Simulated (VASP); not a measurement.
# Re (P6_3/mmc) in VASP: single point with r2SCAN

Aim: the single point of Re with r2SCAN.

Program: VASP 6.6.1. These are calculated values, not measurements. Logs are shortened: lines on timing, memory, paths and dates and some standing lists are left out, and cuts for length are marked.

**1. The cell of the first run**

The structure is hexagonal, space group P6_3/mmc (No. 194). The conventional cell has a = 2.765 Å, b = 2.765 Å, c = 4.474 Å, α = 90.00°, β = 90.00°, γ = 120.00°. Re (site symmetry -6m2) has 12 Re at 2.75 to 2.77 Å within 3.6 Å.

**2. Single point, r2SCAN**

File POSCAR:

```
Re
1.0
    2.7653363785      0.0000000000      0.0000000000
   -1.3826681893      2.3948515538      0.0000000000
    0.0000000000      0.0000000000      4.4735766300
Re
2
Direct
    0.3333333333      0.6666666667      0.2500000000
    0.6666666667      0.3333333333      0.7500000000
```

File INCAR.step1:

```
  PREC = Accurate
  ENCUT = 520
  ISMEAR = 0
  SIGMA = 0.15
  LREAL = F
  LASPH = T
  NELM = 60
  NBANDS = 14
  GGA = PE
  ALGO = Normal
  EDIFF = 1E-4
  LWAVE = T
  LCHARG = F
```

File INCAR.step2:

```
  PREC = Accurate
  ENCUT = 520
  EDIFF = 1E-7
  ISMEAR = 0
  SIGMA = 0.15
  LREAL = F
  LASPH = T
  NELM = 60
  ALGO = Normal
  ISIF = 2
  LWAVE = F
  LCHARG = F
  METAGGA = R2SCAN
  LMIXTAU = T
  NBANDS = 14
  ISTART = 1
```

File KPOINTS:

```
Automatic mesh
0
Gamma
  21 21 12
```

Potentials or basis: VASP PAW PBE potentials, release 64 (Re).

Run with:

```
$ cat potpaw_PBE.64/Re/POTCAR > POTCAR
$ cp INCAR.step1 INCAR
$ mpirun -np 1 vasp_std > vasp.out
$ cp INCAR.step2 INCAR
$ mpirun -np 1 vasp_std > vasp.out
```

OUTCAR:

```text
PREC = Accurate
   ENCUT = 520
   EDIFF = 1E-7
   ISMEAR = 0
   LREAL = F
   LASPH = T
   NELM = 60
   ISIF = 2
   METAGGA = R2SCAN
   ISTART = 1

 ion  position               nearest neighbor table
   1  0.333  0.667  0.250-   2 2.75   2 2.75   2 2.75   2 2.75   2 2.75   2 2.75
   2  0.667  0.333  0.750-   1 2.75   1 2.75   1 2.75   1 2.75   1 2.75   1 2.75

  LATTYP: Found a hexagonal cell.
 ALAT       =     2.7653363785
 C/A-ratio  =     1.6177332583

  Lattice vectors:

 A1 = (   2.7653363785,   0.0000000000,   0.0000000000)
 A2 = (  -1.3826681893,   2.3948515538,   0.0000000000)
 A3 = (   0.0000000000,   0.0000000000,   4.4735766300)

Analysis of symmetry for initial positions (statically):
=====================================================================
 Subroutine PRICEL returns:
 Original cell was already a primitive cell.

 Routine SETGRP: Setting up the symmetry group for a
 hexagonal supercell.

 Subroutine GETGRP returns: Found 24 space group operations
 (whereof 12 operations were pure point group operations)
 out of a pool of 24 trial point group operations.

The static configuration has the point symmetry D_3d.
 The point group associated with its full space group is D_6h.

Analysis of symmetry for dynamics (positions and initial velocities):
=====================================================================
 Subroutine PRICEL returns:
 Original cell was already a primitive cell.

 Routine SETGRP: Setting up the symmetry group for a
 hexagonal supercell.

 Subroutine GETGRP returns: Found 24 space group operations
 (whereof 12 operations were pure point group operations)
 out of a pool of 24 trial point group operations.

The dynamic configuration has the point symmetry D_3d.
 The point group associated with its full space group is D_6h.

 Subroutine INISYM returns: Found 24 space group operations
 (whereof 12 operations are pure point group operations),
 and found     1 'primitive' translations

----------------------------------------------------------------------------------------

                                     Primitive cell

  volume of cell :      29.6266

  direct lattice vectors                    reciprocal lattice vectors
     2.765336378  0.000000000  0.000000000     0.361619660  0.208781208  0.000000000
[... 88 lines left out ...]
   EDIFFG = 0.1E-05   stopping-criterion for IOM
   NSW    =      0    number of steps for IOM
   IBRION =     -1    ionic relax: 0-MD 1-quasi-New 2-CG
   NFREE  =      0    steps in history (QN), initial steepest desc. (CG)
   ISIF   =      2    stress and relaxation
   ISYM   =      2    0-nonsym 1-usesym 2-fastsym
   POTIM  = 0.5000    time-step for ionic-motion
   TEBEG  =    0.0;   TEEND  =   0.0 temperature during run
   PSTRESS=    0.0 pullay stress
   NELECT =      14.0000    total number of electrons
   NUPDOWN=      -1.0000    fix difference up-down
   EMIN   =  10.00;   EMAX   =-10.00  energy-range for DOS
   EFERMI =   0.00;   METHOD = LEGACY
   ISMEAR =     0;   SIGMA  =   0.15  broadening in eV -4-tet -1-fermi 0-gaus
   EFERMI_NEDOS =   21; number of points for ismear=-14 and -15
   IALGO  =     38    algorithm
   IMIX   =      4    mixing-type and parameters
     AMIX     =   0.40;   BMIX     =  1.00
     AMIX_MAG =   1.60;   BMIX_MAG =  1.00
  volume/ion in A,a.u.               =      14.81        99.96
  Fermi-wavevector in a.u.,A,eV,Ry     =   1.275138  2.409661 22.122743  1.625976
  Thomas-Fermi vector in A             =   2.407867
   LORBIT       =      0    0 simple, 1 ext, 2 COOP (PROOUT), +10 PAW based schemes
   METAGGA = R2SCAN    functional components
   LHFCALC =     F    Hartree Fock is set to
   AEXX    =    0.0000 exact exchange contribution
   IVDW    =     0    specifies the selected vdW correction
   LEPSILON=     F    determine dielectric tensor
   LRPA    =     F    only Hartree local field effects (RPA)
 non-spin polarized calculation
 Gauss-broadening in eV      SIGMA  =   0.15
  energy-cutoff  :      520.00
  volume of cell :       29.63
 maximum number of plane-waves:       814
 NGX is ok and might be reduce to    24

 number of electron      14.0000000 magnetization

 Free energy of the ion-electron system (eV)
  ---------------------------------------------------
  ext. energy  EPLUGINS =         0.00000000
  ---------------------------------------------------
  free energy    TOTEN  =      -104.90717399 eV

  energy without entropy =     -104.88973236  energy(sigma->0) =     -104.89845317

 E-fermi :   7.5958     XC(G=0): -14.9474

 val. band max:        7.5827948141   @ k =   0.1429  -0.0000   0.0000
 cond. band min:       7.5979456250   @ k =   0.3333   0.1905   0.4167
 fundamental gap:      0.0151508109
 Fermi energy:         7.5958233505

 k-point     1 :       0.0000    0.0000    0.0000
  band No.  band energies     occupation
      1      -2.6954      2.00000
      2       0.7198      2.00000
      3       5.9563      2.00000
      4       6.0018      2.00000
      5       6.0018      2.00000
      6       6.8511      2.00000
      7       6.8511      2.00000
      8       7.8374      0.02273
      9       7.8374      0.02273
     10       8.1154      0.00000
     11      11.0918      0.00000
     12      11.0918      0.00000
     13      18.0421      0.00000
     14      22.4271      0.00000
[... 377 lines left out ...]
      1      -0.3364      2.00000
      2       2.4448      2.00000
      3       4.1077      2.00000
      4       4.1731      2.00000
      5       5.7922      2.00000
      6       6.1026      2.00000
      7       7.2824      1.99687
      8       7.7868      0.07176
      9       8.4726      0.00000
     10       9.3185      0.00000
     11      11.6524      0.00000
     12      16.6046      0.00000
     13      17.5201      0.00000
     14      23.5750      0.00000

 [... further k-points ...]
[... 5 lines left out ...]
  --------------------------------------------------------------------------------------
  -------------------------------------------------------------------------------------
  Total       -0.5336128     -0.5336128     -0.5954411      0.0000000      0.0000000     -0.0000000
  in kB      -28.8572762    -28.8572762    -32.2008970      0.0000000      0.0000000     -0.0000000
  external PRESSURE =     -29.9718165 kB  Pullay stress =       0.0000000 kB

 VOLUME and BASIS-vectors are now :
 -----------------------------------------------------------------------------
  energy-cutoff  :      520.00
  volume of cell :       29.63
      direct lattice vectors                 reciprocal lattice vectors
     2.765336378  0.000000000  0.000000000     0.361619660  0.208781208  0.000000000
    -1.382668189  2.394851554  0.000000000     0.000000000  0.417562416  0.000000000
     0.000000000  0.000000000  4.473576630     0.000000000  0.000000000  0.223534787

 POSITION                                       TOTAL-FORCE (eV/Angst)
 -----------------------------------------------------------------------------------
     -0.00000      1.59657      1.11839        -0.000000      0.000000      0.000000
      1.38267      0.79828      3.35518         0.000000      0.000000      0.000000
 -----------------------------------------------------------------------------------
    total drift:                                0.000000     -0.000000     -0.000000

  FREE ENERGIE OF THE ION-ELECTRON SYSTEM (eV)
  ---------------------------------------------------
  free  energy   TOTEN  =      -104.9071739863 eV

  energy  without entropy=     -104.8897323550  energy(sigma->0) =     -104.89845317
```

OSZICAR.step1:

```text
N       E                     dE             d eps       ncg     rms          rms(c)
DAV:   1     0.202712451843E+02    0.20271E+02   -0.67744E+03 18800   0.124E+03
DAV:   2    -0.252466825180E+02   -0.45518E+02   -0.40336E+02 15382   0.281E+02
DAV:   3    -0.262593021545E+02   -0.10126E+01   -0.99010E+00 14664   0.428E+01
DAV:   4    -0.262694927735E+02   -0.10191E-01   -0.10173E-01 14504   0.305E+00
DAV:   5    -0.262697027441E+02   -0.20997E-03   -0.20991E-03 14634   0.757E-01    0.422E+01
DAV:   6    -0.252222718110E+02    0.10474E+01   -0.81113E-01 16346   0.253E+01    0.171E+01
DAV:   7    -0.248710228442E+02    0.35125E+00   -0.55531E-01 16450   0.203E+01    0.664E-01
DAV:   8    -0.248586858589E+02    0.12337E-01   -0.80476E-03 16386   0.952E-01    0.199E-01
DAV:   9    -0.248577502272E+02    0.93563E-03   -0.15657E-04 10832   0.285E-01    0.904E-02
DAV:  10    -0.248577981617E+02   -0.47934E-04   -0.31862E-04  9946   0.294E-01
   1 F= -.24857798E+02 E0= -.24848649E+02  d E =-.182991E-01
```

It took 8.9 min on 1 thread of Intel Xeon 8481C, shared host; peak memory 0.26 GiB.

Results:

* Free energy: -104.9072 eV
* Pressure: -3.0 GPa
* Band gap on the k mesh: zero (bands 7 and 8 overlap by 3.24 eV)

Levels at points of the mesh, in eV from the Fermi level:
```
           k point  band 4  band 5  band 6  band 7  band 8  band 9  band 10  band 11
(0.00, 0.00, 0.00)   -1.59   -1.59   -0.74   -0.74    0.24    0.24     0.52     3.50
(0.00, 0.00, 0.50)   -2.49   -1.73   -1.73   -1.73   -1.73    2.65     2.65     2.65
```

Caveat: the PAW data sets were made with another functional, which shifts forces and pressure a little; spin-orbit coupling is left out, which moves the levels of the heavy elements.
